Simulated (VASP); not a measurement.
## TaN: electric field gradients with PBEsol

Crystal: TaN.

```
Ta N
1.0
     2.93800    0.00000    0.00000
    -1.46900    2.54438    0.00000
     0.00000    0.00000    2.85417
Ta N
1 1
Direct
  0.33333 0.66667 0.50000
  0.00000 0.00000 0.00000
```

This cell differs from its parent crystal: zz strain of -1 %.

* Program: VASP 6.6.1
* Task: electric field gradients
* Functional: PBEsol
* Potentials or basis: VASP PAW PBE potentials, release 64 (Ta_pv, N)
* Cutoff: 520 eV
* k mesh: 12 × 12 × 10
* Occupations: fermi-dirac, width 0.02 eV
* Spin: no spin polarisation
* Dipole correction: no
* Further INCAR settings: ALGO = Normal; EDIFF = 1e-08; NBANDS = 15

The pressure is -0.2 GPa, the band gap on the k mesh is zero (bands 8 and 9 overlap by 0.48 eV) and the largest electric field gradient by atom is Ta +11.4; N -1.5 V/Å².

Stress tensor (GPa, compression positive):
```
-2.51  0.00  0.00
 0.00 -2.51  0.00
 0.00  0.00  4.39
```

Levels at points of the mesh, in eV from the Fermi level:
```
           k point  band 4  band 5  band 6  band 7  band 8  band 9  band 10  band 11  band 12  band 13
(0.00, 0.00, 0.00)  -17.92   -4.78   -4.78   -4.34   -2.95    2.11     3.61     3.61     3.96     3.96
(0.50, 0.00, 0.00)  -15.58   -8.48   -5.25   -3.63   -3.33    2.98     3.91     5.21     5.23     7.47
(0.00, 0.00, 0.50)  -15.14   -9.54   -3.96   -3.96   -0.19   -0.19     2.52     3.16     3.16     8.09
(0.50, 0.00, 0.50)  -15.89   -7.51   -6.32   -5.92   -0.39    4.12     5.28     6.14     7.07    10.24
```

Electric field gradients, principal values (V/Å²):
```
atom   least  middle  greatest (by size)
1 Ta  -5.722  -5.723              11.445
 2 N   0.755   0.758              -1.513
```

It took 26 s on 1 thread of Intel Xeon 8481C, on a shared host, peak memory 0.17 GiB.

Caveat: the cell differs from its parent crystal (zz strain of -1 %); the stress differs along the axes, from -3 to 4 GPa; without QUAD_EFG the Cq values of the log hold for a quadrupole moment of 1 mb, not for the nuclei; the PAW data sets were made with another functional, which shifts forces and pressure a little; spin-orbit coupling is left out, which moves the levels of the heavy elements.
